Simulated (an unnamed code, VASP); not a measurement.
# One calculation of LiSi2B3, two programs

```
Li Si B
1.0
     1.69090    0.97624    7.36271
    -1.69090    0.97624    7.36271
     0.00000   -1.95248    7.36271
Li Si B
1 2 3
Direct
  0.00000 0.00000 0.00000
  0.57675 0.57675 0.57675
  0.42325 0.42325 0.42325
  0.00000 0.50000 0.00000
  0.50000 0.00000 0.00000
  0.00000 0.00000 0.50000
```

Change from the starting cell: species swapped into the Zr2Al3Co type (R-3m, No. 166).

Alike in both runs: functional PBE; k mesh 12 × 12 × 12; occupations gaussian, width 0.1 eV; no spin polarisation.

The unnamed code relaxed the structure, and its values are those at the end. VASP's run is a single point on that final structure, the one shown.

```csv
,VASP,unnamed code
version,VASP 6.6.1,unnamed code
potentials or method,"VASP PAW PBE potentials, release 64 (Li_sv, Si, B)","scalar-relativistic, plane waves, PAW"
plane-wave cutoff (eV),750,420
valence electrons in the cell,20,20
```

```csv
,VASP,unnamed code,unnamed code less VASP
gap on the k mesh at the Fermi level (eV),none,none,-
pressure (GPa),0.0,0.0,+0.05
```

A gap of «none» marks a metal or a gap that the smearing closes.

Time and hardware:

- unnamed code: 25 s of wall time on 1 thread of an AMD EPYC 9R45 (Zen 5), started by `dft run input.yaml --threads 1 --pin off --max-ram 2560MiB --backend cpu --events-out ev --progress --plain --runs-dir out`.

Each time is that of a single run on a shared host, so it is rough. The unnamed code's time covers its whole relaxation, of 6 steps. The unnamed code was a development build.
